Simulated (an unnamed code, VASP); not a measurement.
Two plane-wave programs on Na2YMgC6N6

```
CELL_PARAMETERS angstrom
0.00000 5.36000 5.36000
5.36000 0.00000 5.36000
5.36000 5.36000 0.00000
ATOMIC_POSITIONS crystal
Na 0.25000 0.25000 0.25000
Na 0.75000 0.75000 0.75000
Y 0.50000 0.50000 0.50000
Mg 0.00000 0.00000 0.00000
C 0.81530 0.18470 0.18470
C 0.18470 0.81530 0.18470
C 0.18470 0.18470 0.81530
C 0.18470 0.81530 0.81530
C 0.81530 0.18470 0.81530
C 0.81530 0.81530 0.18470
N 0.70616 0.29384 0.29384
N 0.29384 0.70616 0.29384
N 0.29384 0.29384 0.70616
N 0.29384 0.70616 0.70616
N 0.70616 0.29384 0.70616
N 0.70616 0.70616 0.29384
```

Alike in both runs: task relaxation of cell and atoms; functional PBE; k mesh 4 × 4 × 4; occupations gaussian, width 0.1 eV; no spin polarisation.

|  | VASP | unnamed code |
| --- | --- | --- |
| version | VASP 6.6.1 | unnamed code |
| potentials or method | VASP PAW PBE potentials, release 64 (Na_pv, Y_sv, Mg, C, N), cutoff 600 eV | scalar-relativistic, plane waves, PAW |
| valence electrons in the cell | 81 | 93 |

|  | VASP | unnamed code | unnamed code less VASP |
| --- | --- | --- | --- |
| gap on the k mesh at the Fermi level, each at its own relaxed structure (eV) | none | none | - |
| relaxed volume (Å³/atom) | 24.48 | 24.42 | -0.056 |
| relaxed length of the cell vector where the two differ most in proportion (Å) | 8.212 | 8.206 | -0.0062 |

A gap of «none» marks a metal or a gap that the smearing closes. VASP's potentials hold 81 valence electrons a cell and the unnamed code's 93, so a difference there can come from the potentials and not from the codes.

Noted on VASP's run: the standard files for N, O and F lose accuracy on very short bonds; the volume moved by over 15 %.

Time and hardware:

- unnamed code: 261 s of wall time on 1 thread of an Intel Xeon at 2.5 GHz (Skylake/Cascade Lake), started by `dft run input.yaml --threads 1 --pin off --max-ram 2560MiB --backend cpu --events-out ev --progress --plain --runs-dir out`.

Each run was timed once on a host shared with other jobs, which can slow it. The unnamed code's time covers its whole relaxation, of 9 steps. The unnamed code was a development build. These times show the scale of the cost.
